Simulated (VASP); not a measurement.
# Zn4SeO3 (P4/mmm) in VASP: single point with PBE

Aim: the single point of Zn4SeO3 with PBE.

Everything below comes from runs of VASP 6.6.1. Logs are shortened: lines on timing, memory, paths and dates and some standing lists are left out, and cuts for length are marked.

## 1. The cell of the first run

It takes space group P4/mmm (No. 123, tetragonal). Conventional cell: a = 3.498 Å, b = 3.498 Å, c = 8.576 Å, α = 90.00°, β = 90.00°, γ = 90.00°. Zn (site symmetry 4mm) has 5 O at 1.88 to 2.47 Å and 1 Se at 2.41 Å within 2.5 Å. Within 3.1 Å of Zn (site symmetry 4/mmm) lie 2 O at 2.32 Å and 4 Se at 2.47 Å. Zn (site symmetry 4/mmm) has 6 O at 1.96 to 2.47 Å within 2.6 Å. Within 3.2 Å of Se (site symmetry 4/mmm) lie 6 Zn at 2.41 to 2.47 Å. O (site symmetry 4mm) has 6 Zn at 1.96 to 2.47 Å within 2.6 Å. Within 2.5 Å of O (site symmetry 4/mmm) lie 6 Zn at 1.88 to 2.47 Å.

The cell was generated, and may not be a known phase.

## 2. Single point, PBE

The input, INCAR:

```
PREC = Accurate
ENCUT = 600
EDIFF = 1E-6
ISMEAR = 0
SIGMA = 0.15
LREAL = False
LASPH = True
NELM = 120
ALGO = Normal
ISIF = 2
LWAVE = False
LCHARG = False
GGA = PE
NBANDS = 46
GGA_COMPAT = False
```

The input, KPOINTS:

```
regular mesh
0
Gamma
  3 3 2
```

The input, POSCAR:

```
Zn4SeO3
1.0
    3.4977331433      0.0000000000      0.0000000000
    0.0000000000      3.4977331433      0.0000000000
    0.0000000000      0.0000000000      8.5755986431
Zn Se O
4 1 3
Direct
    0.0000000000      0.0000000000      0.2804784388
    0.5000000000      0.5000000000      0.0000000000
    0.0000000000      0.0000000000      0.7195215612
    0.5000000000      0.5000000000      0.5000000000
    0.0000000000      0.0000000000      0.0000000000
    0.5000000000      0.5000000000      0.7291088682
    0.0000000000      0.0000000000      0.5000000000
    0.5000000000      0.5000000000      0.2708911318
```

Potentials or basis: VASP PAW PBE potentials, release 64 (Zn, Se, O).

On the command line:

```console
$ cat potpaw_PBE.64/Zn/POTCAR potpaw_PBE.64/Se/POTCAR potpaw_PBE.64/O/POTCAR > POTCAR
$ mpirun -np 1 vasp_std > vasp.out
```

OUTCAR:

```text
PREC = Accurate
   ENCUT = 600
   EDIFF = 1E-6
   ISMEAR = 0
   LREAL = False
   LASPH = True
   NELM = 120
   ISIF = 2
   GGA = PE

 ion  position               nearest neighbor table
   1  0.000  0.000  0.280-   7 1.88   5 2.41   8 2.47   8 2.47   8 2.47   8 2.47
   2  0.500  0.500  0.000-   6 2.32   8 2.32   5 2.47   5 2.47   5 2.47   5 2.47
   3  0.000  0.000  0.720-   7 1.88   5 2.41   6 2.47   6 2.47   6 2.47   6 2.47
   4  0.500  0.500  0.500-   6 1.96   8 1.96   7 2.47   7 2.47   7 2.47   7 2.47
   5  0.000  0.000  0.000-   1 2.41   3 2.41   2 2.47   2 2.47   2 2.47   2 2.47
   6  0.500  0.500  0.729-   4 1.96   2 2.32   3 2.47   3 2.47   3 2.47   3 2.47
   7  0.000  0.000  0.500-   1 1.88   3 1.88   4 2.47   4 2.47   4 2.47   4 2.47
   8  0.500  0.500  0.271-   4 1.96   2 2.32   1 2.47   1 2.47   1 2.47   1 2.47

  LATTYP: Found a simple tetragonal cell.
 ALAT       =     3.4977331433
 C/A-ratio  =     2.4517589798

  Lattice vectors:

 A1 = (   3.4977331433,   0.0000000000,   0.0000000000)
 A2 = (   0.0000000000,   3.4977331433,   0.0000000000)
 A3 = (   0.0000000000,   0.0000000000,   8.5755986431)

Analysis of symmetry for initial positions (statically):
=====================================================================
 Subroutine PRICEL returns:
 Original cell was already a primitive cell.

 Routine SETGRP: Setting up the symmetry group for a
 simple tetragonal supercell.

 Subroutine GETGRP returns: Found 16 space group operations
 (whereof 16 operations were pure point group operations)
 out of a pool of 16 trial point group operations.

The static configuration has the point symmetry D_4h.

Analysis of symmetry for dynamics (positions and initial velocities):
=====================================================================
 Subroutine PRICEL returns:
 Original cell was already a primitive cell.

 Routine SETGRP: Setting up the symmetry group for a
 simple tetragonal supercell.

 Subroutine GETGRP returns: Found 16 space group operations
 (whereof 16 operations were pure point group operations)
 out of a pool of 16 trial point group operations.

The dynamic configuration has the point symmetry D_4h.

 Subroutine INISYM returns: Found 16 space group operations
 (whereof 16 operations are pure point group operations),
 and found     1 'primitive' translations

----------------------------------------------------------------------------------------

                                     Primitive cell

[... 89 lines left out ...]
   ISIF   =      2    stress and relaxation
   ISYM   =      2    0-nonsym 1-usesym 2-fastsym
   POTIM  = 0.5000    time-step for ionic-motion
   TEBEG  =    0.0;   TEEND  =   0.0 temperature during run
   PSTRESS=    0.0 pullay stress
   NELECT =      72.0000    total number of electrons
   NUPDOWN=      -1.0000    fix difference up-down
   EMIN   =  10.00;   EMAX   =-10.00  energy-range for DOS
   EFERMI =   0.00;   METHOD = LEGACY
   ISMEAR =     0;   SIGMA  =   0.15  broadening in eV -4-tet -1-fermi 0-gaus
   EFERMI_NEDOS =   21; number of points for ismear=-14 and -15
   IALGO  =     38    algorithm
   IMIX   =      4    mixing-type and parameters
     AMIX     =   0.40;   BMIX     =  1.00
     AMIX_MAG =   1.60;   BMIX_MAG =  1.00
  volume/ion in A,a.u.               =      13.11        88.50
  Fermi-wavevector in a.u.,A,eV,Ry     =   1.444020  2.728801 28.370765  2.085192
  Thomas-Fermi vector in A             =   2.562362
   LORBIT       =      0    0 simple, 1 ext, 2 COOP (PROOUT), +10 PAW based schemes
   GGA     = PE    functional components
   LHFCALC =     F    Hartree Fock is set to
   AEXX    =    0.0000 exact exchange contribution
   IVDW    =     0    specifies the selected vdW correction
   LEPSILON=     F    determine dielectric tensor
   LRPA    =     F    only Hartree local field effects (RPA)
 non-spin polarized calculation
 Gauss-broadening in eV      SIGMA  =   0.15
  energy-cutoff  :      600.00
  volume of cell :      104.92
 maximum number of plane-waves:      3522
 NGX is ok and might be reduce to    28
   NGX = 13   NGY = 13   NGZ = 35

 number of electron      72.0000042 magnetization

 Free energy of the ion-electron system (eV)
  ---------------------------------------------------
  ext. energy  EPLUGINS =         0.00000000
  ---------------------------------------------------
  free energy    TOTEN  =       -29.27634509 eV

  energy without entropy =      -29.27545638  energy(sigma->0) =      -29.27590073

 E-fermi :   2.6576     XC(G=0): -11.1212

 val. band max:        2.3602121826   @ k =   0.3333   0.0000   0.5000
 cond. band min:       2.8933849966   @ k =   0.0000   0.0000   0.0000
 fundamental gap:      0.5331728141
 Fermi energy:         2.6576040198

 k-point     1 :       0.0000    0.0000    0.0000
  band No.  band energies     occupation
      1     -15.3690      2.00000
      2     -14.2714      2.00000
      3     -14.2649      2.00000
      4     -11.7555      2.00000
      5      -4.7942      2.00000
      6      -4.3511      2.00000
[... 283 lines left out ...]
     45      10.4695      0.00000
     46      10.7737      0.00000

------------------------ aborting loop because EDIFF is reached ----------------------------------------

  FORCE on cell =-STRESS in cart. coord.  units (eV):
  Direction    XX          YY          ZZ          XY          YZ          ZX
  --------------------------------------------------------------------------------------
  -------------------------------------------------------------------------------------
  Total        0.0054728      0.0054728      0.7130570      0.0000000     -0.0000000      0.0000000
  in kB        0.0835766      0.0835766     10.8892260      0.0000000     -0.0000000      0.0000000
  external PRESSURE =       3.6854598 kB  Pullay stress =       0.0000000 kB

 VOLUME and BASIS-vectors are now :
 -----------------------------------------------------------------------------
  energy-cutoff  :      600.00
  volume of cell :      104.92
      direct lattice vectors                 reciprocal lattice vectors
     3.497733143  0.000000000  0.000000000     0.285899455  0.000000000  0.000000000
     0.000000000  3.497733143  0.000000000     0.000000000  0.285899455  0.000000000
     0.000000000  0.000000000  8.575598643     0.000000000  0.000000000  0.116609935

 POSITION                                       TOTAL-FORCE (eV/Angst)
 -----------------------------------------------------------------------------------
      0.00000      0.00000      2.40527         0.000000      0.000000     -0.045033
      1.74887      1.74887      0.00000         0.000000      0.000000      0.000000
      0.00000      0.00000      6.17033         0.000000      0.000000      0.045033
      1.74887      1.74887      4.28780         0.000000      0.000000      0.000000
      0.00000      0.00000      0.00000         0.000000      0.000000      0.000000
      1.74887      1.74887      6.25255        -0.000000     -0.000000      0.101173
      0.00000      0.00000      4.28780         0.000000      0.000000      0.000000
      1.74887      1.74887      2.32305         0.000000     -0.000000     -0.101173
 -----------------------------------------------------------------------------------
    total drift:                                0.000000      0.000000      0.000000

  FREE ENERGIE OF THE ION-ELECTRON SYSTEM (eV)
  ---------------------------------------------------
  free  energy   TOTEN  =       -29.2763450854 eV

  energy  without entropy=      -29.2754563833  energy(sigma->0) =      -29.27590073
```

stdout:

```text
POSCAR found type information on POSCAR ZnSeO
 POSCAR found :  3 types and       8 ions
 scaLAPACK will be used
 LDA part: xc-table for (Slater+PW92), standard interpolation
 POSCAR, INCAR and KPOINTS ok, starting setup
 FFT: planning ... GRIDC
 FFT: planning ... GRID_SOFT
 FFT: planning ... GRID
 WAVECAR not read
 entering main loop
```

It took 53 s on 1 thread of Intel Xeon 8481C, shared host; peak memory 0.23 GiB.

What came out:

```
Free energy            : -29.2763 eV
Pressure               : 0.4 GPa
Largest force          : 0.101 eV/Å
Band gap on the k mesh : 0.53 eV (least direct gap 1.29 eV)
```

Forces on the atoms (eV/Å):
```
Zn   0.000  0.000 -0.045
Zn   0.000  0.000  0.000
Zn   0.000  0.000  0.045
Zn   0.000  0.000  0.000
Se   0.000  0.000  0.000
O    0.000  0.000  0.101
O    0.000  0.000  0.000
O    0.000  0.000 -0.101
```

Caveat: the k points lie up to 0.60 Å⁻¹ apart; semilocal functionals underestimate gaps, and a narrow one can read as zero.
